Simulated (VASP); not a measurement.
# MnO2 (fluorite type) (Fm-3m) in VASP: a series of runs, part 2 of 2

VASP 6.6.1. Earlier steps stand in the parts before.

## Step 3: Single point, r2SCAN

Contents of POSCAR:

```
MnO2
1.0
    0.0000000000      2.2707380351      2.2707380351
    2.2707380351      0.0000000000      2.2707380351
    2.2707380351      2.2707380351      0.0000000000
Mn O
1 2
Direct
    0.0000000000      0.0000000000      0.0000000000
    0.2500000000      0.2500000000      0.2500000000
    0.7500000000      0.7500000000      0.7500000000
```

Contents of INCAR.step1:

```
ALGO = Normal ; EDIFF = 1E-4
ENCUT = 520 ; GGA = PE
ISMEAR = -1 ; LASPH = True
LCHARG = False ; LREAL = False
LWAVE = True ; NBANDS = 20
NELM = 60 ; PREC = Accurate
SIGMA = 0.1
```

Contents of INCAR.step2:

```
ALGO = Normal ; EDIFF = 1E-6
ENCUT = 520 ; ISIF = 2
ISMEAR = -1 ; ISTART = 1
LASPH = True ; LCHARG = True
LELF = True ; LMIXTAU = True
LREAL = False ; LVHAR = True
LWAVE = False ; METAGGA = R2SCAN
NBANDS = 20 ; NELM = 60
PREC = Accurate ; SIGMA = 0.1
```

Contents of KPOINTS:

```
k-points
0
Gamma
  13 13 13
```

Potentials or basis: VASP PAW PBE potentials, release 64 (Mn_pv, O).

Run with:

```console
$ cat potpaw_PBE.64/Mn_pv/POTCAR potpaw_PBE.64/O/POTCAR > POTCAR
$ cp INCAR.step1 INCAR
$ mpirun -np 1 vasp_std > vasp.out
$ cp INCAR.step2 INCAR
$ mpirun -np 1 vasp_std > vasp.out
```

Run time: 2.8 min. Hardware: 1 thread of Intel Xeon 8259CL, shared host; peak memory 0.17 GiB.

Results (log left out):

```
Free energy            : -30.1455 eV
Pressure               : 9.6 GPa
Band gap on the k mesh : zero (an odd number of electrons rules out a gap without spin polarisation)
```

Levels at points of the mesh, in eV from the Fermi level:
| k point | band 11 | band 12 | band 13 | band 14 | band 15 | band 16 |
| --- | --- | --- | --- | --- | --- | --- |
| (0.00, 0.00, 0.00) | -1.30 | -0.93 | -0.93 | 3.68 | 3.68 | 3.68 |

Caveat: the cell stands under pressure; the PAW data sets were made with another functional, which shifts forces and pressure a little; an odd number of electrons without spin polarisation forces a metal; a magnetic or distorted state may lie lower; the run has no spin polarisation; semilocal functionals often make such compounds metallic where correlation or magnetic order opens a gap, which also shifts bond lengths. With open d or f shells a metallic result of r2SCAN can be an artefact of self-interaction; +U or a hybrid may open a gap.

## Step 4: Single point, r2SCAN

This run uses another cell than the first one, of 8.05 Å³/atom.

Contents of POSCAR:

```
MnO2
1.0
    0.0000000000      2.2943932587      2.2943932587
    2.2943932587      0.0000000000      2.2943932587
    2.2943932587      2.2943932587      0.0000000000
Mn O
1 2
Direct
    0.0000000000      0.0000000000      0.0000000000
    0.2500000000      0.2500000000      0.2500000000
    0.7500000000      0.7500000000      0.7500000000
```

Contents of INCAR.step1:

```
ALGO = Normal ; EDIFF = 1E-4
ENCUT = 520 ; GGA = PE
ISMEAR = -1 ; LASPH = T
LCHARG = F ; LREAL = F
LWAVE = T ; NBANDS = 20
NELM = 80 ; PREC = Accurate
SIGMA = 0.1
```

Contents of INCAR.step2:

```
ALGO = Normal ; EDIFF = 1E-6
ENCUT = 520 ; ISIF = 2
ISMEAR = -1 ; ISTART = 1
LASPH = T ; LCHARG = T
LELF = T ; LMIXTAU = T
LREAL = F ; LVHAR = T
LWAVE = F ; METAGGA = R2SCAN
NBANDS = 20 ; NELM = 80
PREC = Accurate ; SIGMA = 0.1
```

KPOINTS is that of step 3.

Run with:

```console
$ cat potpaw_PBE.64/Mn_pv/POTCAR potpaw_PBE.64/O/POTCAR > POTCAR
$ cp INCAR.step1 INCAR
$ mpirun -np 1 vasp_std > vasp.out
$ cp INCAR.step2 INCAR
$ mpirun -np 1 vasp_std > vasp.out
```

Wall time 2.4 min (1 thread of Intel Xeon 8259CL, shared host); peak memory 0.17 GiB.

Results (log left out):

```
Free energy            : -30.1666 eV
Pressure               : -0.7 GPa
Band gap on the k mesh : zero (an odd number of electrons rules out a gap without spin polarisation)
```

Levels at points of the mesh, in eV from the Fermi level:
| k point | band 10 | band 11 | band 12 | band 13 | band 14 | band 15 | band 16 | band 17 |
| --- | --- | --- | --- | --- | --- | --- | --- | --- |
| (0.00, 0.00, 0.00) | -1.23 | -1.23 | -0.88 | -0.88 | 3.54 | 3.54 | 3.54 | 9.07 |

Caveat: the PAW data sets were made with another functional, which shifts forces and pressure a little; an odd number of electrons without spin polarisation forces a metal; a magnetic or distorted state may lie lower; the run has no spin polarisation; semilocal functionals often make such compounds metallic where correlation or magnetic order opens a gap, which also shifts bond lengths. Spin polarisation is off, so any magnetic state and its effect on volume and gap are missing.

## Step 5: Single point, r2SCAN

This run uses another cell than the first one, of 8.30 Å³/atom.

Contents of POSCAR:

```
MnO2
1.0
    0.0000000000      2.3175705169      2.3175705169
    2.3175705169      0.0000000000      2.3175705169
    2.3175705169      2.3175705169      0.0000000000
Mn O
1 2
Direct
    0.0000000000      0.0000000000      0.0000000000
    0.2500000000      0.2500000000      0.2500000000
    0.7500000000      0.7500000000      0.7500000000
```

Contents of INCAR.step1:

```
SYSTEM = MnO2
ALGO = Normal ; EDIFF = 1E-4
ENCUT = 520 ; GGA = PE
ISMEAR = -1 ; LASPH = .TRUE.
LCHARG = .FALSE. ; LREAL = .FALSE.
LWAVE = .TRUE. ; NBANDS = 20
NELM = 60 ; PREC = Accurate
SIGMA = 0.1
```

Contents of INCAR.step2:

```
SYSTEM = MnO2
ALGO = Normal ; EDIFF = 1E-6
ENCUT = 520 ; ISIF = 2
ISMEAR = -1 ; ISTART = 1
LASPH = .TRUE. ; LCHARG = .TRUE.
LELF = .TRUE. ; LMIXTAU = .TRUE.
LREAL = .FALSE. ; LVHAR = .TRUE.
LWAVE = .FALSE. ; METAGGA = R2SCAN
NBANDS = 20 ; NELM = 60
PREC = Accurate ; SIGMA = 0.1
```

Contents of KPOINTS:

```
k-points
0
G
  13 13 13
  0 0 0
```

Run with:

```console
$ cat potpaw_PBE.64/Mn_pv/POTCAR potpaw_PBE.64/O/POTCAR > POTCAR
$ cp INCAR.step1 INCAR
$ mpirun -np 1 vasp_std > vasp.out
$ cp INCAR.step2 INCAR
$ mpirun -np 1 vasp_std > vasp.out
```

It took 2.2 min on 1 thread of Intel Xeon 8259CL, shared host; peak memory 0.17 GiB.

The run converged. Its results:

| Property | Result |
| --- | --- |
| Free energy | -30.1443 eV |
| Pressure | -9.3 GPa |
| Band gap on the k mesh | zero (an odd number of electrons rules out a gap without spin polarisation) |

Levels at points of the mesh, in eV from the Fermi level:
| k point | band 11 | band 12 | band 13 | band 14 | band 15 | band 16 |
| --- | --- | --- | --- | --- | --- | --- |
| (0.00, 0.00, 0.00) | -1.17 | -0.84 | -0.84 | 3.41 | 3.41 | 3.41 |

Caveat: the cell stands under tension; the PAW data sets were made with another functional, which shifts forces and pressure a little; an odd number of electrons without spin polarisation forces a metal; a magnetic or distorted state may lie lower; the run has no spin polarisation; semilocal functionals often make such compounds metallic where correlation or magnetic order opens a gap, which also shifts bond lengths. Spin polarisation is off, so any magnetic state and its effect on volume and gap are missing.

## Step 6: Single point, r2SCAN

This run uses another cell than the first one, of 8.30 Å³/atom.

POSCAR is that of step 5.

Contents of INCAR.step1:

```
ALGO     = Normal         # electronic algorithm
EDIFF    = 1E-4           # SCF threshold, eV
ENCUT    = 520            # plane-wave cutoff, eV
GGA      = PE             # functional
ISMEAR   = -1             # smearing method
LASPH    = T              # aspherical terms in the spheres
LCHARG   = F              # write CHGCAR
LREAL    = F              # projectors in reciprocal space
LWAVE    = T              # write WAVECAR
NBANDS   = 20             # bands
NELM     = 100            # most SCF steps
PREC     = Accurate       # precision mode
SIGMA    = 0.1            # smearing width, eV
```

Contents of INCAR.step2:

```
ALGO     = Normal         # electronic algorithm
EDIFF    = 1E-7           # SCF threshold, eV
ENCUT    = 520            # plane-wave cutoff, eV
ISIF     = 2              # what is computed and relaxed
ISMEAR   = -1             # smearing method
ISTART   = 1            
LASPH    = T              # aspherical terms in the spheres
LCHARG   = F              # write CHGCAR
LMIXTAU  = T            
LREAL    = F              # projectors in reciprocal space
LWAVE    = F              # write WAVECAR
METAGGA  = R2SCAN         # meta-GGA
NBANDS   = 20             # bands
NELM     = 100            # most SCF steps
PREC     = Accurate       # precision mode
SIGMA    = 0.1            # smearing width, eV
```

Contents of KPOINTS:

```
k-points
0
Gamma
  13 13 13
```

Potentials or basis: VASP PAW PBE potentials, release 64 (Mn_pv, O).

Run with:

```console
$ cat potpaw_PBE.64/Mn_pv/POTCAR potpaw_PBE.64/O/POTCAR > POTCAR
$ cp INCAR.step1 INCAR
$ mpirun -np 1 vasp_std > vasp.out
$ cp INCAR.step2 INCAR
$ mpirun -np 1 vasp_std > vasp.out
```

Wall time 2.8 min (1 thread of Intel Xeon 8259CL, shared host); peak memory 0.17 GiB.

It converged, with:

- Free energy: -30.1443 eV
- Pressure: -9.3 GPa
- Band gap on the k mesh: zero (an odd number of electrons rules out a gap without spin polarisation)

Levels at points of the mesh, in eV from the Fermi level:
```
           k point  band 9  band 10  band 11  band 12  band 13  band 14  band 15  band 16  band 17  band 18
(0.00, 0.00, 0.00)   -1.17    -1.17    -1.17    -0.84    -0.84     3.41     3.41     3.41     8.80    14.54
```

Caveat: the cell stands under tension; the PAW data sets were made with another functional, which shifts forces and pressure a little; an odd number of electrons without spin polarisation forces a metal; a magnetic or distorted state may lie lower; the run has no spin polarisation; semilocal functionals often make such compounds metallic where correlation or magnetic order opens a gap, which also shifts bond lengths. Spin polarisation is off, so any magnetic state and its effect on volume and gap are missing.

## Step 7: The runs side by side

| cell | gap on the mesh (eV) | pressure (GPa) |
| --- | --- | --- |
| a = 3.211 Å, angles 60.0°, 3 atoms | none | 9.6 |
| a = 3.245 Å, angles 60.0°, 3 atoms | none | -0.7 |
| a = 3.278 Å, angles 60.0°, 3 atoms | none | -9.3 |

Alike in all rows: task single point; level r2SCAN; potentials or basis VASP PAW PBE potentials, release 64 (Mn_pv, O); no spin polarisation; k mesh 13 × 13 × 13; cutoff (eV) 520; smearing fermi-dirac 0.1 eV.

Caveats: the PAW data sets were made with another functional, which shifts forces and pressure a little; an odd number of electrons without spin polarisation forces a metal; a magnetic or distorted state may lie lower; the run has no spin polarisation; semilocal functionals often make such compounds metallic where correlation or magnetic order opens a gap, which also shifts bond lengths; the cell stands under pressure (at least some runs); the cell stands under tension (at least some runs).

Total energies depend on the potentials used, so only differences within one code and one set of settings carry meaning.
